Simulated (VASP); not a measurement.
# HfO2 (P1) in VASP: settings compared

HfO2 is run at these levels: r2SCAN, PBE; tasks: single point.

Program: VASP 6.6.1. These are calculated values, not measurements. Logs are shortened: lines on timing, memory, paths and dates and some standing lists are left out, and cuts for length are marked.

### Step 1. The cell of the first run

The typed cell holds 48 atoms: a = 10.188 Å, b = 10.301 Å, c = 5.276 Å, α = 90.00°, β = 99.56°, γ = 90.00°.

### Step 2. Single point, r2SCAN

Input file POSCAR:

```
HfO2
1.0
   10.1883500000      0.0000000000      0.0000000000
    0.0000000000     10.3012900000      0.0000000000
   -0.8761690000      0.0000000000      5.2029530000
Hf O
16 32
Direct
    0.1384400000      0.2338860000      0.7008460000
    0.3658280000      0.4780260000      0.7901100000
    0.3693900000      0.2715790000      0.2917680000
    0.1409320000      0.0253430000      0.2076730000
    0.1393550000      0.7278200000      0.7113890000
    0.3640030000      0.9830920000      0.7903470000
    0.3596070000      0.7686200000      0.2846150000
    0.1378920000      0.5179160000      0.2160080000
    0.6362380000      0.2354270000      0.7094960000
    0.8610860000      0.4781470000      0.7905780000
    0.8612390000      0.2675540000      0.3076980000
    0.6305650000      0.0069660000      0.2069760000
    0.6383260000      0.7323090000      0.7170180000
    0.8612700000      0.9784700000      0.7917480000
    0.8574780000      0.7735650000      0.3024960000
    0.6387500000      0.5200460000      0.2059370000
    0.2263070000      0.3674820000      0.9757970000
    0.2742810000      0.1160900000      0.5099860000
    0.2696140000      0.1278100000      0.0201150000
    0.2227410000      0.3790050000      0.4684530000
    0.0338690000      0.1663040000      0.3519470000
    0.4624970000      0.4138270000      0.1384700000
    0.4638420000      0.3260910000      0.6429860000
    0.0385050000      0.0760720000      0.8523070000
    0.2166600000      0.8670160000      0.9713520000
    0.2677840000      0.6286500000      0.5031640000
    0.2748890000      0.6266980000      0.0339760000
    0.2162040000      0.8828990000      0.4730330000
    0.0335710000      0.6627740000      0.3511090000
    0.4613530000      0.9150730000      0.1564260000
    0.4730440000      0.8252810000      0.6653090000
    0.0379030000      0.5827430000      0.8485650000
    0.7234240000      0.3727090000      0.9770280000
    0.7754190000      0.1225540000      0.5287640000
    0.7742420000      0.1272890000      0.0361330000
    0.7260800000      0.3749100000      0.4961960000
    0.5372270000      0.1630920000      0.3373500000
    0.9669910000      0.4121480000      0.1457300000
    0.9607310000      0.3326550000      0.6621440000
    0.5324780000      0.0789920000      0.8513240000
    0.7209340000      0.8681410000      0.9755390000
    0.7726960000      0.6195650000      0.5094640000
    0.7773750000      0.6289280000      0.0126850000
    0.7149760000      0.8787070000      0.4869470000
    0.5313000000      0.6635040000      0.3419440000
    0.9683840000      0.9118230000      0.1612210000
    0.9646300000      0.8382110000      0.6539940000
    0.5332720000      0.5788810000      0.8410430000
```

Input file INCAR.step1:

```
SYSTEM = HfO2
PREC     = Accurate       ! precision mode
ENCUT    = 660            ! plane-wave cutoff, eV
ISMEAR   = 0              ! smearing method
SIGMA    = 0.01           ! smearing width, eV
LREAL    = Auto         
LASPH    = .TRUE.         ! aspherical terms in the spheres
NELM     = 120            ! most SCF steps
NBANDS   = 206            ! bands
GGA      = PE             ! functional
ALGO     = Normal         ! electronic algorithm
EDIFF    = 1E-5           ! SCF threshold, eV
LWAVE    = .TRUE.         ! write WAVECAR
LCHARG   = .FALSE.        ! write CHGCAR
GGA_COMPAT= .FALSE.      
KPAR     = 4
```

Input file INCAR.step2:

```
SYSTEM = HfO2
PREC     = Accurate       ! precision mode
ENCUT    = 660            ! plane-wave cutoff, eV
EDIFF    = 1E-6           ! SCF threshold, eV
ISMEAR   = 0              ! smearing method
SIGMA    = 0.01           ! smearing width, eV
LREAL    = Auto         
LASPH    = .TRUE.         ! aspherical terms in the spheres
NELM     = 120            ! most SCF steps
ALGO     = Normal         ! electronic algorithm
ISIF     = 2              ! what is computed and relaxed
LWAVE    = .FALSE.        ! write WAVECAR
LCHARG   = .TRUE.         ! write CHGCAR
METAGGA  = R2SCAN         ! meta-GGA
LMIXTAU  = .TRUE.       
LVHAR    = .TRUE.       
NBANDS   = 206            ! bands
ISTART   = 1            
GGA_COMPAT= .FALSE.      
KPAR     = 4
```

Input file KPOINTS:

```
regular mesh
0
G
  2 2 4
  0 0 0
```

Potentials or basis: VASP PAW PBE potentials, release 64 (Hf_pv, O).

The run is started by

```
cat potpaw_PBE.64/Hf_pv/POTCAR potpaw_PBE.64/O/POTCAR > POTCAR
cp INCAR.step1 INCAR
mpirun -np 4 vasp_std > vasp.out
cp INCAR.step2 INCAR
mpirun -np 4 vasp_std > vasp.out
```

OUTCAR:

```text
SYSTEM = HfO2
   PREC = Accurate
   ENCUT = 660
   EDIFF = 1E-6
   ISMEAR = 0
   LREAL = Auto
   LASPH = .TRUE.
   NELM = 120
   ISIF = 2
   METAGGA = R2SCAN
   ISTART = 1

 ion  position               nearest neighbor table
   1  0.138  0.234  0.701-  39 2.06  21 2.09  17 2.09  24 2.14  20 2.20  18 2.21  19 2.25  11 3.23
                             4 3.38   2 3.40   4 3.43   6 3.44   3 3.47   3 3.60  10 3.87
   2  0.366  0.478  0.790-  48 1.98  22 2.05  23 2.08  17 2.18  26 2.28  20 2.29  27 2.29  16 3.27
                             3 3.39   3 3.39   1 3.40   5 3.44   8 3.51   8 3.52   9 3.80
   3  0.369  0.272  0.292-  22 1.99  23 2.02  37 2.02  20 2.19  19 2.19  17 2.25  18 2.28   9 3.22
                             2 3.39   2 3.39   4 3.42   8 3.44   1 3.47   1 3.60  16 3.83
   4  0.141  0.025  0.208-  21 2.04  24 2.06  19 2.06  28 2.08  46 2.09  18 2.13  25 2.26  14 3.33
                             1 3.38   3 3.42   1 3.43   7 3.44   6 3.44   6 3.53
   5  0.139  0.728  0.711-  32 2.02  25 2.05  47 2.09  26 2.11  29 2.13  28 2.25  27 2.26  15 3.33
                             8 3.39   8 3.43   2 3.44   7 3.46   6 3.47   7 3.48
   6  0.364  0.983  0.790-  40 1.96  18 2.11  31 2.13  30 2.14  19 2.24  25 2.25  28 2.30  12 3.21
                             7 3.42   1 3.44   4 3.44   7 3.46   5 3.47   4 3.53  13 3.87
   7  0.360  0.769  0.285-  30 2.01  45 2.04  27 2.06  26 2.15  31 2.22  28 2.23  25 2.25  13 3.36
                             8 3.41   6 3.42   4 3.44   5 3.46   6 3.46   5 3.48  12 3.77
   8  0.138  0.518  0.216-  29 2.03  38 2.04  20 2.05  27 2.14  32 2.14  26 2.16  17 2.28  10 3.33
                             5 3.39   7 3.41   5 3.43   3 3.44   2 3.51   2 3.52
   9  0.636  0.235  0.709-  23 1.97  33 2.09  36 2.12  40 2.13  34 2.17  37 2.18  35 2.32   3 3.22
                            10 3.37  11 3.39  14 3.48  12 3.53  12 3.54  11 3.59   2 3.80
  10  0.861  0.478  0.791-  39 1.99  32 2.08  38 2.11  33 2.14  42 2.17  36 2.17  43 2.20   8 3.33
                            11 3.35   9 3.37  16 3.43  13 3.44  11 3.49  16 3.54   1 3.87
  11  0.861  0.268  0.308-  21 2.02  39 2.08  38 2.10  35 2.12  36 2.14  34 2.17  33 2.32   1 3.23
                            10 3.35   9 3.39  16 3.43  10 3.49  12 3.55   9 3.59
  12  0.631  0.007  0.207-  30 1.95  37 2.04  44 2.06  40 2.11  41 2.18  35 2.22  34 2.38   6 3.21
                            15 3.32  14 3.48   9 3.53   9 3.54  11 3.55  14 3.57   7 3.77  13 3.84
  13  0.638  0.732  0.717-  31 1.92  41 2.04  48 2.07  44 2.16  43 2.20  45 2.21  42 2.22   7 3.36
                            16 3.38  14 3.38  15 3.40  10 3.44  16 3.47  15 3.52  12 3.84   6 3.87
  14  0.861  0.978  0.792-  47 1.99  24 2.04  34 2.12  41 2.18  46 2.18  44 2.25  35 2.28  15 3.33
                             4 3.33  13 3.38  15 3.43   9 3.48  12 3.48  12 3.57
  15  0.857  0.774  0.302-  46 2.03  47 2.10  29 2.11  44 2.17  42 2.18  43 2.19  41 2.25  12 3.32
                             5 3.33  14 3.33  13 3.40  16 3.42  14 3.43  13 3.52
  16  0.639  0.520  0.206-  45 2.04  22 2.08  48 2.13  42 2.18  43 2.18  33 2.20  36 2.22   2 3.27
                            13 3.38  15 3.42  10 3.43  11 3.43  13 3.47  10 3.54   3 3.83
  17  0.226  0.367  0.976-   1 2.09   2 2.18   3 2.25   8 2.28
  18  0.274  0.116  0.510-   6 2.11   4 2.13   1 2.21   3 2.28
  19  0.270  0.128  0.020-   4 2.06   3 2.19   6 2.24   1 2.25
  20  0.223  0.379  0.468-   8 2.05   3 2.19   1 2.20   2 2.29
  21  0.034  0.166  0.352-  11 2.02   4 2.04   1 2.09
  22  0.462  0.414  0.138-   3 1.99   2 2.05  16 2.08
  23  0.464  0.326  0.643-   9 1.97   3 2.02   2 2.08
  24  0.039  0.076  0.852-  14 2.04   4 2.06   1 2.14
[... 267 lines left out ...]
   METAGGA = R2SCAN    functional components
   LHFCALC =     F    Hartree Fock is set to
   AEXX    =    0.0000 exact exchange contribution
   IVDW    =     0    specifies the selected vdW correction
   LEPSILON=     F    determine dielectric tensor
   LRPA    =     F    only Hartree local field effects (RPA)
 non-spin polarized calculation
 Gauss-broadening in eV      SIGMA  =   0.01
  energy-cutoff  :      660.00
  volume of cell :      546.07
 maximum number of plane-waves:     21061
 NGX is ok and might be reduce to    90
   NGX = 43   NGY = 43   NGZ = 23

 number of electron     351.9999990 magnetization

 Free energy of the ion-electron system (eV)
  ---------------------------------------------------
  ext. energy  EPLUGINS =         0.00000000
  ---------------------------------------------------
  free energy    TOTEN  =     -1099.01745411 eV

  energy without entropy =    -1099.01745411  energy(sigma->0) =    -1099.01745411

 E-fermi :   3.1965     XC(G=0): -12.2101

 val. band max:        3.1345712562   @ k =   0.0000   0.0000   0.0000
 cond. band min:       7.3847527233   @ k =   0.0000   0.0000   0.0000
 fundamental gap:      4.2501814672
 Fermi energy:         3.1964502552

 k-point     1 :       0.0000    0.0000    0.0000
  band No.  band energies     occupation
      1     -27.9562      2.00000
      2     -27.9163      2.00000
      3     -27.8477      2.00000
      4     -27.7544      2.00000
      5     -27.7359      2.00000
      6     -27.7017      2.00000
[... 2281 lines left out ...]
    187       8.5842      0.00000
    188       8.6180      0.00000
 [bands above 188 left out]

------------------------ aborting loop because EDIFF is reached ----------------------------------------

  FORCE on cell =-STRESS in cart. coord.  units (eV):
  Direction    XX          YY          ZZ          XY          YZ          ZX
  --------------------------------------------------------------------------------------
  -------------------------------------------------------------------------------------
  Total        6.2054467      4.0222794      5.6503173      1.4602644      0.6114179      3.7203112
  in kB       18.2069943     11.8015063     16.5782257      4.2844661      1.7939211     10.9155213
  external PRESSURE =      15.5289088 kB  Pullay stress =       0.0000000 kB

 VOLUME and BASIS-vectors are now :
 -----------------------------------------------------------------------------
  energy-cutoff  :      660.00
  volume of cell :      546.07
      direct lattice vectors                 reciprocal lattice vectors
    10.188350000  0.000000000  0.000000000     0.098151320  0.000000000  0.016528526
     0.000000000 10.301290000  0.000000000     0.000000000  0.097075221  0.000000000
    -0.876169000  0.000000000  5.202953000     0.000000000  0.000000000  0.192198546

 POSITION                                       TOTAL-FORCE (eV/Angst)
 -----------------------------------------------------------------------------------
      0.79642      2.40933      3.64647        -0.577446     -1.473267      0.771670
      3.03491      4.92428      4.11091        -1.492801      0.576081     -0.326389
      3.50784      2.79761      1.51806        -1.399050     -1.442108     -1.332428
      1.25391      0.26107      1.08051        -1.249665     -1.489339     -0.004398
      0.79650      7.49748      3.70132        -0.760758      0.303759     -0.629057
      3.01611     10.12712      4.11214        -1.586221     -1.269810     -0.609117
[... 40 lines left out ...]
      9.25498      8.63465      3.40270        -0.389148     -0.645290     -0.250994
      4.69627      5.96322      4.37591         0.423058      0.170523      0.128397
 -----------------------------------------------------------------------------------
    total drift:                                0.010643     -0.001834     -0.010540

  FREE ENERGIE OF THE ION-ELECTRON SYSTEM (eV)
  ---------------------------------------------------
  free  energy   TOTEN  =     -1099.0174541110 eV

  energy  without entropy=    -1099.0174541110  energy(sigma->0) =    -1099.01745411
```

Wall time 81 min (4 MPI ranks of AMD EPYC 9R14 (Zen 4), shared host); peak memory 1.7 GiB.

What came out:

```yaml
Free_energy: -1099.0175 eV
Pressure: 1.6 GPa
Largest_force: 3.166 eV/Å
Band_gap_on_the_k_mesh: 4.25 eV
```

Forces in eV/Å, atoms in the order of the input:
```
Hf  -0.577 -1.473  0.772
Hf  -1.493  0.576 -0.326
Hf  -1.399 -1.442 -1.332
Hf  -1.250 -1.489 -0.004
Hf  -0.761  0.304 -0.629
Hf  -1.586 -1.270 -0.609
Hf  -1.061 -0.102  0.826
Hf  -0.844  1.112 -1.296
Hf   1.525 -2.418  0.711
Hf   0.481  0.974  0.870
Hf   0.140 -0.419 -1.532
Hf   1.672  2.681  0.210
Hf   0.763 -1.842 -1.053
Hf   0.635  0.893  1.245
Hf   2.038 -0.681 -0.657
Hf   0.311  0.453  0.055
O    0.201  0.462 -0.266
O    0.593  1.285  0.923
O    1.603  0.375 -0.544
O    0.592 -0.475  1.083
O   -0.165  0.228  0.001
O    0.988  0.180  0.679
O   -0.737  1.286  0.814
O   -0.407  1.292 -1.140
O    1.275  0.598  0.603
O    1.112 -1.154  1.974
O    0.807 -0.477 -1.415
O    1.525 -0.811  0.517
O   -1.091  0.229 -0.135
O   -0.694 -0.224 -0.157
O   -2.642  1.714 -0.306
O   -0.484 -0.242 -0.224
O   -0.424  0.038  0.698
O   -0.115 -0.364  0.394
O   -0.212 -0.101 -0.531
O   -0.776  0.756 -1.282
O   -0.344  0.349  0.359
O   -0.674 -0.388  0.667
O    1.234 -0.556 -0.220
O    0.552  0.772 -0.796
O    0.120  0.588  1.123
O    0.020 -0.089  0.385
O   -0.535 -0.054  0.573
O    0.704 -0.451 -0.197
O    0.339 -0.245 -0.297
O   -0.995  0.094 -0.409
O   -0.389 -0.645 -0.251
O    0.423  0.171  0.128
```

Stress tensor (GPa, compression positive):
```
1.82 0.43 1.09
0.43 1.18 0.18
1.09 0.18 1.66
```

Levels at points of the mesh, in eV from the valence-band top:
```tsv
k point	band 173	band 174	band 175	band 176	band 177	band 178	band 179	band 180
(0.00, 0.00, 0.00)	-0.55	-0.50	-0.40	0.00	4.25	4.64	4.79	4.95
(0.50, 0.00, 0.00)	-0.62	-0.57	-0.50	0.00	4.46	4.67	4.82	4.85
(0.00, 0.50, 0.00)	-0.58	-0.43	-0.36	-0.14	4.49	4.57	4.83	4.94
(0.50, 0.50, 0.00)	-0.70	-0.55	-0.37	-0.16	4.56	4.67	4.73	4.82
(0.00, 0.00, 0.50)	-0.78	-0.70	-0.63	-0.44	4.41	4.51	4.66	4.77
(0.50, 0.00, 0.50)	-0.73	-0.67	-0.56	-0.44	4.47	4.50	4.72	4.76
(0.00, 0.50, 0.50)	-0.77	-0.73	-0.65	-0.47	4.40	4.51	4.61	4.72
(0.50, 0.50, 0.50)	-0.72	-0.68	-0.58	-0.44	4.45	4.50	4.65	4.76
```

Caveat: the PAW data sets were made with another functional, which shifts forces and pressure a little; spin-orbit coupling is left out, which moves the levels of the heavy elements. A k mesh can miss the band edges.

### Step 3. Single point, PBE

Input file INCAR:

```
PREC = Accurate
ENCUT = 600
EDIFF = 1E-6
ISMEAR = 0
SIGMA = 0.01
LREAL = Auto
LASPH = T
NELM = 120
ALGO = Normal
ISIF = 2
LWAVE = F
LCHARG = F
GGA = PE
NBANDS = 206
GGA_COMPAT = F
KPAR = 4
```

Input file KPOINTS:

```
Automatic mesh
0
Gamma
  2 2 4
```

POSCAR is that of step 2.

Potentials or basis: VASP PAW PBE potentials, release 64 (Hf_pv, O).

The run is started by

```
cat potpaw_PBE.64/Hf_pv/POTCAR potpaw_PBE.64/O/POTCAR > POTCAR
mpirun -np 4 vasp_std > vasp.out
```

It took 9.5 min on 4 MPI ranks of Intel Xeon 6975P-C (Granite Rapids), shared host; peak memory 1.3 GiB.

The run converged. Its results:

- Free energy: -486.0861 eV
- Pressure: 7.4 GPa
- Largest force: 3.159 eV/Å
- Band gap on the k mesh: 3.77 eV

Forces on the atoms (eV/Å):
```
Hf  -0.460 -1.437  0.785
Hf  -1.584  0.573 -0.441
Hf  -1.461 -1.419 -1.345
Hf  -1.138 -1.445  0.052
Hf  -0.637  0.262 -0.569
Hf  -1.634 -1.283 -0.646
Hf  -1.089 -0.040  0.793
Hf  -0.739  1.060 -1.229
Hf   1.547 -2.401  0.754
Hf   0.364  1.005  0.788
Hf   0.044 -0.347 -1.566
Hf   1.761  2.610  0.258
Hf   0.883 -1.880 -1.000
Hf   0.471  0.874  1.172
Hf   1.831 -0.665 -0.692
Hf   0.388  0.409  0.110
O    0.136  0.458 -0.201
O    0.617  1.250  0.873
O    1.604  0.395 -0.554
O    0.535 -0.487  1.072
O   -0.191  0.187 -0.072
O    1.005  0.195  0.702
O   -0.742  1.274  0.870
O   -0.384  1.266 -1.187
O    1.161  0.627  0.617
O    1.129 -1.131  1.905
O    0.821 -0.489 -1.398
O    1.404 -0.802  0.521
O   -1.100  0.234 -0.187
O   -0.706 -0.223 -0.124
O   -2.642  1.706 -0.267
O   -0.502 -0.244 -0.252
O   -0.436  0.027  0.713
O   -0.087 -0.364  0.344
O   -0.167 -0.105 -0.534
O   -0.797  0.760 -1.244
O   -0.320  0.324  0.310
O   -0.644 -0.417  0.678
O    1.233 -0.567 -0.133
O    0.598  0.808 -0.818
O    0.101  0.597  1.109
O    0.071 -0.100  0.383
O   -0.436 -0.044  0.562
O    0.629 -0.433 -0.141
O    0.314 -0.240 -0.302
O   -0.896  0.091 -0.351
O   -0.282 -0.629 -0.189
O    0.430  0.201  0.069
```

Stress tensor (GPa, compression positive):
```
7.76 0.48 1.26
0.48 7.10 0.19
1.26 0.19 7.33
```

Levels at points of the mesh, in eV from the valence-band top:
```
           k point  band 172  band 173  band 174  band 175  band 176  band 177  band 178  band 179  band 180  band 181
(0.00, 0.00, 0.00)     -0.60     -0.53     -0.48     -0.37      0.00      3.77      4.18      4.33      4.48      4.65
(0.50, 0.00, 0.00)     -0.64     -0.59     -0.54     -0.48      0.00      3.98      4.19      4.35      4.37      4.49
(0.00, 0.50, 0.00)     -0.63     -0.54     -0.39     -0.35     -0.14      4.03      4.09      4.35      4.46      4.53
(0.50, 0.50, 0.00)     -0.71     -0.66     -0.52     -0.36     -0.16      4.09      4.19      4.25      4.34      4.52
(0.00, 0.00, 0.50)     -0.85     -0.75     -0.67     -0.62     -0.43      3.96      4.05      4.19      4.31      4.41
(0.50, 0.00, 0.50)     -0.75     -0.70     -0.64     -0.53     -0.43      4.02      4.04      4.26      4.29      4.38
(0.00, 0.50, 0.50)     -0.84     -0.75     -0.70     -0.63     -0.46      3.94      4.05      4.14      4.26      4.40
(0.50, 0.50, 0.50)     -0.80     -0.69     -0.65     -0.56     -0.43      4.00      4.04      4.19      4.29      4.42
```

Caveat: the cell stands under pressure; spin-orbit coupling is left out, which moves the levels of the heavy elements; forces of over 1 eV/Å act on the atoms, so gaps and moduli don't describe the material at rest. A k mesh can miss the band edges.
